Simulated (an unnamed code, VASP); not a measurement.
Two plane-wave programs on AlN

File INCAR:

```
SYSTEM = AlN
PREC = Accurate ; ENCUT = 520
EDIFF = 1E-6 ; ISMEAR = 0
SIGMA = 0.02 ; LREAL = .False.
LASPH = .True. ; NELM = 120
ALGO = Normal ; ISIF = 2
LWAVE = .False. ; LCHARG = .False.
LDIPOL = .True. ; IDIPOL = 3
DIPOL = 0.5 0.5 0.500 ; GGA = PE
IVDW = 12 ; NBANDS = 11
GGA_COMPAT = .False. ; NELMDL = -8
```

Contents of KPOINTS:

```
Automatic mesh
0
Gamma
  9 9 1
  0 0 0
```

The input POSCAR:

```
AlN
1.0
    3.0770000000      0.0000000000      0.0000000000
   -1.5385000000      2.6647601674      0.0000000000
    0.0000000000      0.0000000000     28.0000000000
Al N
1 1
Direct
    0.3333333333      0.6666666667      0.5178571429
    0.6666666667      0.3333333333      0.4821428571
```

Input for the unnamed code:

```yaml
crystal:
  lattice:
    - [3.077, 0.0, 0.0]
    - [-1.5385, 2.6647601674, 0.0]
    - [0.0, 0.0, 28.0]
  atoms:
    - { symbol: Al, position: [0.3333333333, 0.6666666667, 0.5178571429] }
    - { symbol: "N", position: [0.6666666667, 0.3333333333, 0.4821428571] }
  periodic: [true, true, false]
basis:
  ecutwfc: 420
kpoints:
  mp_grid: { grid: [9, 9, 1] }
hamiltonian:
  xc: pbe
  dispersion: d3bj
scf:
  occupations: { method: gaussian, width: 0.02 }
output:
  forces: true
  stress: true
  eigenvalues: true
```

Alike in both runs: task single point; functional PBE; dispersion D3(BJ); k mesh 9 × 9 × 1; occupations gaussian, width 0.02 eV; no spin polarisation.

|  | VASP | unnamed code |
| --- | --- | --- |
| version | VASP 6.6.1 | unnamed code |
| potentials or method | VASP PAW PBE potentials, release 64 (Al, N) | scalar-relativistic, plane waves, PAW |
| plane-wave cutoff (eV) | 520 | 420 |
| valence electrons in the cell | 8 | 8 |

|  | VASP | unnamed code | unnamed code less VASP |
| --- | --- | --- | --- |
| gap on the k mesh at the Fermi level (eV) | none | none | - |
| rms of the force components (eV/Å) | 3.174 | 3.178 | +0.0045 |

Atom by atom the forces differ by 0.004 eV/Å (rms over components). A gap of «none» marks a metal or a gap that the smearing closes.

Run times:

|  | unnamed code | VASP |
| --- | --- | --- |
| wall time | 3.6 s | not given |
| run on | 1 thread | 1 core |
| processor | Arm Neoverse V1 | Intel Xeon 8259CL |
| launch command | `dft run input.yaml --threads 1 --pin off --max-ram 3072MiB --backend cpu --events-out ev --progress --plain --runs-dir out` | `mpirun -np 1 vasp_std > vasp.out` |

Each time is that of a single run on a host shared with other jobs, which can slow it. A run may also have computed things that aren't shown. The unnamed code was a development build. These times show the scale of the cost.
